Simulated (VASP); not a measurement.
# TiSi2 (Immm) in VASP: notebook

TiSi2 is run at these levels: LDA; tasks: single point.

Program: VASP 6.6.1. These are calculated values, not measurements. Logs are shortened: lines on timing, memory, paths and dates and some standing lists are left out, and cuts for length are marked.

**1. The cell of the first run**

Symmetry: Immm, No. 71, orthorhombic system. Conventional cell: a = 2.856 Å, b = 3.309 Å, c = 8.125 Å, α = 90.00°, β = 90.00°, γ = 90.00°. Ti (site symmetry mmm) has 10 Si at 2.56 to 2.74 Å and 4 Ti at 2.86 to 3.31 Å within 3.4 Å. Within 3.4 Å of Si (site symmetry mm2) lie 5 Ti at 2.56 to 2.74 Å and 9 Si at 2.60 to 3.31 Å.

**2. Single point, LDA (atoms shifted along a free coordinate)**

INCAR reads:

```
PREC     = Accurate       # precision mode
ENCUT    = 520            # plane-wave cutoff, eV
EDIFF    = 1E-6           # SCF threshold, eV
ISMEAR   = 0              # smearing method
SIGMA    = 0.15           # smearing width, eV
LREAL    = False          # projectors in reciprocal space
LASPH    = True           # aspherical terms in the spheres
NELM     = 60             # most SCF steps
ALGO     = Normal         # electronic algorithm
ISIF     = 2              # what is computed and relaxed
LWAVE    = False          # write WAVECAR
LCHARG   = False          # write CHGCAR
GGA      = CA             # functional
NBANDS   = 17             # bands
```

KPOINTS reads:

```
Automatic mesh
0
Gamma
  18 18 18
```

POSCAR reads:

```
TiSi2
1.0
   -1.4277517468      1.6546906668      4.0625611948
    1.4277517468     -1.6546906668      4.0625611948
    1.4277517468      1.6546906668     -4.0625611948
Ti Si
1 2
Direct
    0.0000000000      0.0000000000      0.0000000000
    0.3369712579      0.3369712579      0.0000000000
    0.6630287421      0.6630287421      0.0000000000
```

Potentials or basis: VASP PAW LDA potentials, release 64 (Ti_sv, Si).

On the command line:

```console
$ cat potpaw_LDA.64/Ti_sv/POTCAR potpaw_LDA.64/Si/POTCAR > POTCAR
$ mpirun -np 1 vasp_std > vasp.out
```

OUTCAR:

```text
PREC = Accurate
   ENCUT = 520
   EDIFF = 1E-6
   ISMEAR = 0
   LREAL = False
   LASPH = True
   NELM = 60
   ISIF = 2
   GGA = CA

 ion  position               nearest neighbor table
   1  0.000  0.000  0.000-   3 2.56   3 2.56   3 2.56   2 2.56   3 2.56   2 2.56   2 2.56   2 2.56
                             2 2.74   3 2.74
   2  0.337  0.337  0.000-   1 2.56   1 2.56   1 2.56   1 2.56   3 2.60   3 2.60   3 2.60   3 2.60
                             3 2.65   1 2.74
   3  0.663  0.663  0.000-   1 2.56   1 2.56   1 2.56   1 2.56   2 2.60   2 2.60   2 2.60   2 2.60
                             2 2.65   1 2.74

  LATTYP: Found a body centered orthorhombic cell.
 ALAT       =     2.8555034936
 B/A-ratio  =     1.1589484450
 C/A-ratio  =     2.8454254767

  Lattice vectors:

 A1 = (  -1.4277517468,   1.6546906668,   4.0625611948)
 A2 = (   1.4277517468,  -1.6546906668,   4.0625611948)
 A3 = (   1.4277517468,   1.6546906668,  -4.0625611948)

Analysis of symmetry for initial positions (statically):
=====================================================================
 Subroutine PRICEL returns:
 Original cell was already a primitive cell.

 Routine SETGRP: Setting up the symmetry group for a
 body centered orthorhombic supercell.

 Subroutine GETGRP returns: Found  8 space group operations
 (whereof  8 operations were pure point group operations)
 out of a pool of  8 trial point group operations.

The static configuration has the point symmetry D_2h.

Analysis of symmetry for dynamics (positions and initial velocities):
=====================================================================
 Subroutine PRICEL returns:
 Original cell was already a primitive cell.

 Routine SETGRP: Setting up the symmetry group for a
 body centered orthorhombic supercell.

 Subroutine GETGRP returns: Found  8 space group operations
 (whereof  8 operations were pure point group operations)
 out of a pool of  8 trial point group operations.

The dynamic configuration has the point symmetry D_2h.

 Subroutine INISYM returns: Found  8 space group operations
 (whereof  8 operations are pure point group operations),
 and found     1 'primitive' translations

----------------------------------------------------------------------------------------

                                     Primitive cell

  volume of cell :      38.3910

  direct lattice vectors                    reciprocal lattice vectors
    -1.427751747  1.654690667  4.062561195     0.000000000  0.302171282  0.123075069
     1.427751747 -1.654690667  4.062561195     0.350200937  0.000000000  0.123075069
     1.427751747  1.654690667 -4.062561195     0.350200937  0.302171282  0.000000000

  length of vectors
     4.613120388  4.613120388  4.613120388     0.326274357  0.371198288  0.462545328

  position of ions in fractional coordinates (direct lattice)
     0.000000000  0.000000000  0.000000000
     0.336971258  0.336971258  0.000000000
     0.663028742  0.663028742  0.000000000

  ion indices of the primitive-cell ions
   primitive index   ion index
                 1           1
                 2           2
                 3           3

----------------------------------------------------------------------------------------

 KPOINTS: Automatic mesh

Automatic generation of k-mesh.
 Grid dimensions read from file:
 generate k-points for:   18   18   18

 Generating k-lattice:

  Cartesian coordinates                     Fractional coordinates (reciprocal lattice)
     0.000000000  0.016787293  0.006837504     0.055555556  0.000000000 -0.000000000
     0.019455608  0.000000000  0.006837504     0.000000000  0.055555556 -0.000000000
     0.019455608  0.016787293  0.000000000     0.000000000  0.000000000  0.055555556

  Length of vectors
     0.018126353  0.020622127  0.025696963

  Shift w.r.t. Gamma in fractional coordinates (k-lattice)
     0.000000000  0.000000000  0.000000000

 Subroutine IBZKPT returns following result:
 ===========================================

 Found    865 irreducible k-points:

 Following reciprocal coordinates:
            Coordinates               Weight
  0.000000  0.000000  0.000000      1.000000
  0.055556 -0.000000  0.000000      4.000000
  0.111111 -0.000000  0.000000      4.000000
  0.166667  0.000000  0.000000      4.000000
  0.222222  0.000000 -0.000000      4.000000
  0.277778  0.000000  0.000000      4.000000
[... 16 lines left out ...]
 -0.333333  0.055556  0.000000      8.000000
 -0.277778  0.055556  0.000000      8.000000
 [... further k-points ...]
   k-points           NKPTS =    865   k-points in BZ     NKDIM =    865   number of bands    NBANDS=     17
   number of dos      NEDOS =    301   number of ions     NIONS =      3
   total plane-waves  NPLWV =  46656
   dimension x,y,z NGX =    36 NGY =   36 NGZ =   36
   dimension x,y,z NGXF=    72 NGYF=   72 NGZF=   72
   ions per type =               1   2
   NGX,Y,Z   is equivalent  to a cutoff of  12.97, 12.97, 12.97 a.u.
   NGXF,Y,Z  is equivalent  to a cutoff of  25.95, 25.95, 25.95 a.u.
 SYSTEM =  unknown system
   PREC   = accura    normal or accurate (medium, high low for compatibility)
   ISTART =      0    job   : 0-new  1-cont  2-samecut
   ICHARG =      2    charge: 1-file 2-atom 10-const
   ISPIN  =      1    spin polarized calculation?
   LNONCOLLINEAR =      F non collinear calculations
   LSORBIT =      F    spin-orbit coupling
   LASPH  =      T    aspherical Exc in radial PAW
   ENCUT  =  520.0 eV  38.22 Ry    6.18 a.u.   8.58  8.58  8.58*2*pi/ulx,y,z
   NELM   =     60;   NELMIN=  2; NELMDL= -5     # of ELM steps
   EDIFF  = 0.1E-05   stopping-criterion for ELM
   LREAL  =      F    real-space projection
   EDIFFG = 0.1E-04   stopping-criterion for IOM
   NSW    =      0    number of steps for IOM
   IBRION =     -1    ionic relax: 0-MD 1-quasi-New 2-CG
   NFREE  =      0    steps in history (QN), initial steepest desc. (CG)
   ISIF   =      2    stress and relaxation
   ISYM   =      2    0-nonsym 1-usesym 2-fastsym
   POTIM  = 0.5000    time-step for ionic-motion
   TEBEG  =    0.0;   TEEND  =   0.0 temperature during run
   PSTRESS=    0.0 pullay stress
   NELECT =      20.0000    total number of electrons
   NUPDOWN=      -1.0000    fix difference up-down
   EMIN   =  10.00;   EMAX   =-10.00  energy-range for DOS
   EFERMI =   0.00;   METHOD = LEGACY
   ISMEAR =     0;   SIGMA  =   0.15  broadening in eV -4-tet -1-fermi 0-gaus
   EFERMI_NEDOS =   21; number of points for ismear=-14 and -15
   IALGO  =     38    algorithm
   IMIX   =      4    mixing-type and parameters
     AMIX     =   0.40;   BMIX     =  1.00
     AMIX_MAG =   1.60;   BMIX_MAG =  1.00
  volume/ion in A,a.u.               =      12.80        86.36
  Fermi-wavevector in a.u.,A,eV,Ry     =   1.317271  2.489281 23.608857  1.735202
  Thomas-Fermi vector in A             =   2.447324
   LORBIT       =      0    0 simple, 1 ext, 2 COOP (PROOUT), +10 PAW based schemes
   GGA     = CA    functional components
   LHFCALC =     F    Hartree Fock is set to
   AEXX    =    0.0000 exact exchange contribution
   IVDW    =     0    specifies the selected vdW correction
   LEPSILON=     F    determine dielectric tensor
   LRPA    =     F    only Hartree local field effects (RPA)
 non-spin polarized calculation
 Gauss-broadening in eV      SIGMA  =   0.15
  energy-cutoff  :      520.00
  volume of cell :       38.39
 maximum number of plane-waves:      1054
   NGX = 17   NGY = 17   NGZ = 17

 number of electron      20.0000001 magnetization

 Free energy of the ion-electron system (eV)
  ---------------------------------------------------
  ext. energy  EPLUGINS =         0.00000000
  ---------------------------------------------------
  free energy    TOTEN  =       -21.85413746 eV

  energy without entropy =      -21.84064896  energy(sigma->0) =      -21.84739321

 E-fermi :  11.0912     XC(G=0): -12.3014

 val. band max:       11.0898881146   @ k =   0.1111   0.3889   0.0556
 cond. band min:      11.0914189147   @ k =   0.5000   0.1111   0.0556
 fundamental gap:      0.0015308001
 Fermi energy:        11.0912068955

 k-point     1 :       0.0000    0.0000    0.0000
  band No.  band energies     occupation
      1     -44.0739      2.00000
      2     -20.8312      2.00000
      3     -20.8095      2.00000
      4     -20.4902      2.00000
      5      -1.8713      2.00000
      6       5.7987      2.00000
[... 9 lines left out ...]
     16      17.5087      0.00000
     17      17.7359      0.00000

 k-point     2 :       0.0556   -0.0000    0.0000
  band No.  band energies     occupation
      1     -44.0735      2.00000
      2     -20.8308      2.00000
      3     -20.8144      2.00000
      4     -20.4899      2.00000
      5      -1.8212      2.00000
      6       5.7427      2.00000
[... 9 lines left out ...]
     16      17.3839      0.00000
     17      17.6215      0.00000

 k-point     3 :       0.1111   -0.0000    0.0000
  band No.  band energies     occupation
      1     -44.0725      2.00000
      2     -20.8299      2.00000
      3     -20.8280      2.00000
      4     -20.4889      2.00000
      5      -1.6722      2.00000
      6       5.5820      2.00000
[... 9 lines left out ...]
     16      17.2730      0.00000
     17      17.8527      0.00000

 k-point     4 :       0.1667    0.0000    0.0000
  band No.  band energies     occupation
      1     -44.0710      2.00000
      2     -20.8494      2.00000
      3     -20.8281      2.00000
      4     -20.4874      2.00000
      5      -1.4269      2.00000
      6       5.3183      2.00000
[... 9 lines left out ...]
     16      17.5986      0.00000
     17      18.2784      0.00000
[... 343 lines left out ...]
      1     -44.0618      2.00000
      2     -20.9463      2.00000
      3     -20.8179      2.00000
      4     -20.4952      2.00000
      5       0.3780      2.00000
      6       3.2454      2.00000
[... 9 lines left out ...]
     16      18.5951      0.00000
     17      20.2007      0.00000

 k-point    23 :      -0.3333    0.0556    0.0000
  band No.  band energies     occupation
      1     -44.0634      2.00000
      2     -20.9257      2.00000
      3     -20.8194      2.00000
      4     -20.4968      2.00000
      5      -0.1795      2.00000
      6       3.9491      2.00000
[... 9 lines left out ...]
     16      19.0476      0.00000
     17      19.9462      0.00000

 k-point    24 :      -0.2778    0.0556    0.0000
  band No.  band energies     occupation
      1     -44.0653      2.00000
      2     -20.9002      2.00000
      3     -20.8214      2.00000
      4     -20.4987      2.00000
      5      -0.6687      2.00000
      6       4.6217      2.00000
[... 9 lines left out ...]
     16      19.2984      0.00000
     17      19.4788      0.00000

 [... further k-points ...]

------------------------ aborting loop because EDIFF is reached ----------------------------------------

  FORCE on cell =-STRESS in cart. coord.  units (eV):
  Direction    XX          YY          ZZ          XY          YZ          ZX
  --------------------------------------------------------------------------------------
  -------------------------------------------------------------------------------------
  Total        2.2218287      2.9623325      2.3786295      0.0000000      0.0000000      0.0000000
  in kB       92.7239067    123.6274644     99.2677012      0.0000000      0.0000000      0.0000000
  external PRESSURE =     105.2063575 kB  Pullay stress =       0.0000000 kB

 VOLUME and BASIS-vectors are now :
 -----------------------------------------------------------------------------
  energy-cutoff  :      520.00
  volume of cell :       38.39
      direct lattice vectors                 reciprocal lattice vectors
    -1.427751747  1.654690667  4.062561195     0.000000000  0.302171282  0.123075069
     1.427751747 -1.654690667  4.062561195     0.350200937  0.000000000  0.123075069
     1.427751747  1.654690667 -4.062561195     0.350200937  0.302171282  0.000000000

 POSITION                                       TOTAL-FORCE (eV/Angst)
 -----------------------------------------------------------------------------------
      0.00000      0.00000      0.00000        -0.000000     -0.000000      0.000000
      0.00000      0.00000      2.73793         0.000000     -0.000000     -0.670399
      0.00000      0.00000      5.38719        -0.000000      0.000000      0.670399
 -----------------------------------------------------------------------------------
    total drift:                               -0.000000     -0.000000      0.000000

  FREE ENERGIE OF THE ION-ELECTRON SYSTEM (eV)
  ---------------------------------------------------
  free  energy   TOTEN  =       -21.8541374644 eV

  energy  without entropy=      -21.8406489564  energy(sigma->0) =      -21.84739321
```

Run time: 20 min. Hardware: 1 thread of AMD EPYC 7R43 (Zen 3), shared host; peak memory 0.57 GiB.

Results:

* Free energy: -21.8541 eV
* Pressure: 10.5 GPa
* Largest force: 0.670 eV/Å
* Band gap on the k mesh: zero (bands 10 and 11 overlap by 2.77 eV)

Forces in eV/Å, atoms in the order of the input:
```
Ti   0.000  0.000  0.000
Si   0.000  0.000 -0.670
Si   0.000  0.000  0.670
```

Caveat: the cell differs from its parent crystal (atoms shifted along a free coordinate); the cell stands under pressure.

**3. Single point, LDA (atoms shifted along a free coordinate)**

INCAR reads:

```
SYSTEM = TiSi2
PREC = Accurate
ENCUT = 520
EDIFF = 1E-6
ISMEAR = 0
SIGMA = 0.15
LREAL = .FALSE.
LASPH = .TRUE.
NELM = 60
ALGO = Fast
ISIF = 2
LWAVE = .FALSE.
LCHARG = .FALSE.
GGA = CA
NBANDS = 17
```

KPOINTS reads:

```
Automatic mesh
0
G
  18 18 18
  0 0 0
```

POSCAR reads:

```
TiSi2
1.0
   -1.4918812718      1.7290134802      4.2450369792
    1.4918812718     -1.7290134802      4.2450369792
    1.4918812718      1.7290134802     -4.2450369792
Ti Si
1 2
Direct
    0.0000000000      0.0000000000      0.0000000000
    0.3128021428      0.3128021428      0.0000000000
    0.6871978572      0.6871978572      0.0000000000
```

Potentials or basis: VASP PAW LDA potentials, release 64 (Ti_sv, Si).

On the command line:

```console
$ cat potpaw_LDA.64/Ti_sv/POTCAR potpaw_LDA.64/Si/POTCAR > POTCAR
$ mpirun -np 1 vasp_std > vasp.out
```

OUTCAR:

```text
SYSTEM = TiSi2
   PREC = Accurate
   ENCUT = 520
   EDIFF = 1E-6
   ISMEAR = 0
   LREAL = .FALSE.
   LASPH = .TRUE.
   NELM = 60
   ISIF = 2
   GGA = CA

 ion  position               nearest neighbor table
   1  0.000  0.000  0.000-   2 2.66   3 2.66   3 2.78   2 2.78   3 2.78   3 2.78   3 2.78   2 2.78
                             2 2.78   2 2.78
   2  0.313  0.313  0.000-   3 2.52   3 2.52   3 2.52   3 2.52   1 2.66   1 2.78   1 2.78   1 2.78
                             1 2.78
   3  0.687  0.687  0.000-   2 2.52   2 2.52   2 2.52   2 2.52   1 2.66   1 2.78   1 2.78   1 2.78
                             1 2.78

  LATTYP: Found a body centered orthorhombic cell.
 ALAT       =     2.9837625436
 B/A-ratio  =     1.1589484451
 C/A-ratio  =     2.8454254768

  Lattice vectors:

 A1 = (  -1.4918812718,   1.7290134802,   4.2450369792)
 A2 = (   1.4918812718,  -1.7290134802,   4.2450369792)
 A3 = (   1.4918812718,   1.7290134802,  -4.2450369792)

Analysis of symmetry for initial positions (statically):
=====================================================================
 Subroutine PRICEL returns:
 Original cell was already a primitive cell.

 Routine SETGRP: Setting up the symmetry group for a
 body centered orthorhombic supercell.

[... 172 lines left out ...]
 cond. band min:       9.6258121419   @ k =   0.5000   0.5000   0.1667
 fundamental gap:      0.0023198440
 Fermi energy:         9.6248025383

 k-point     1 :       0.0000    0.0000    0.0000
  band No.  band energies     occupation
      1     -46.1913      2.00000
      2     -22.8856      2.00000
      3     -22.8700      2.00000
      4     -22.6497      2.00000
      5      -3.1076      2.00000
      6       5.5369      2.00000
[... 457 lines left out ...]
      4     -22.6556      2.00000
      5      -2.0482      2.00000
      6       3.0620      2.00000
[... 9 lines left out ...]
     16      16.2668      0.00000
     17      16.9336      0.00000

 [... further k-points ...]

------------------------ aborting loop because EDIFF is reached ----------------------------------------

  FORCE on cell =-STRESS in cart. coord.  units (eV):
  Direction    XX          YY          ZZ          XY          YZ          ZX
  --------------------------------------------------------------------------------------
  -------------------------------------------------------------------------------------
  Total       -1.6630922     -3.3026917     -2.0430173      0.0000000      0.0000000      0.0000000
  in kB      -60.8348984   -120.8104532    -74.7323300      0.0000000      0.0000000      0.0000000
  external PRESSURE =     -85.4592272 kB  Pullay stress =       0.0000000 kB

 VOLUME and BASIS-vectors are now :
 -----------------------------------------------------------------------------
  energy-cutoff  :      520.00
  volume of cell :       43.80
      direct lattice vectors                 reciprocal lattice vectors
    -1.491881272  1.729013480  4.245036979     0.000000000  0.289182245  0.117784604
     1.491881272 -1.729013480  4.245036979     0.335147313  0.000000000  0.117784604
     1.491881272  1.729013480 -4.245036979     0.335147313  0.289182245  0.000000000

 POSITION                                       TOTAL-FORCE (eV/Angst)
 -----------------------------------------------------------------------------------
      0.00000      0.00000      0.00000        -0.000000      0.000000     -0.000000
      0.00000      0.00000      2.65571         0.000000     -0.000000      1.192555
      0.00000      0.00000      5.83436        -0.000000      0.000000     -1.192555
 -----------------------------------------------------------------------------------
    total drift:                               -0.000000     -0.000000     -0.000000

  FREE ENERGIE OF THE ION-ELECTRON SYSTEM (eV)
  ---------------------------------------------------
  free  energy   TOTEN  =       -21.6615568119 eV

  energy  without entropy=      -21.6404655362  energy(sigma->0) =      -21.65101117
```

Run time: 45 min. Hardware: 1 thread of Oxide Virtual Turin-like, shared host; peak memory 0.64 GiB.

What came out:

```yaml
Free_energy: -21.6616 eV
Pressure: -8.5 GPa
Largest_force: 1.193 eV/Å
Band_gap_on_the_k_mesh: zero (bands 10 and 11 overlap by 1.94 eV)
```

Forces on the atoms (eV/Å):
```
Ti   0.000  0.000  0.000
Si   0.000  0.000  1.193
Si   0.000  0.000 -1.193
```

Stress tensor (GPa, compression positive):
```
 -6.08   0.00   0.00
  0.00 -12.08   0.00
  0.00   0.00  -7.47
```

Levels at points of the mesh, in eV from the Fermi level:
```
           k point  band 7  band 8  band 9  band 10  band 11  band 12  band 13  band 14
(0.00, 0.00, 0.00)   -4.04   -2.65   -0.51     0.26     1.27     2.25     3.46     3.47
(0.50, 0.00, 0.00)   -3.94   -3.54   -0.74     0.99     1.78     2.38     3.24     4.52
(0.00, 0.50, 0.00)   -3.17   -3.03   -0.75    -0.54     0.80     1.93     2.95     4.23
(0.50, 0.50, 0.00)   -5.46   -5.29   -3.00    -1.12    -0.05     2.05     2.62     2.68
(0.50, 0.50, 0.50)   -1.92   -1.49   -0.68     0.47     1.69     1.77     2.31     3.51
```

Caveat: the cell differs from its parent crystal (atoms shifted along a free coordinate); the stress differs along the axes, from -12 to -6 GPa; forces of over 1 eV/Å act on the atoms, so gaps and moduli don't describe the material at rest.
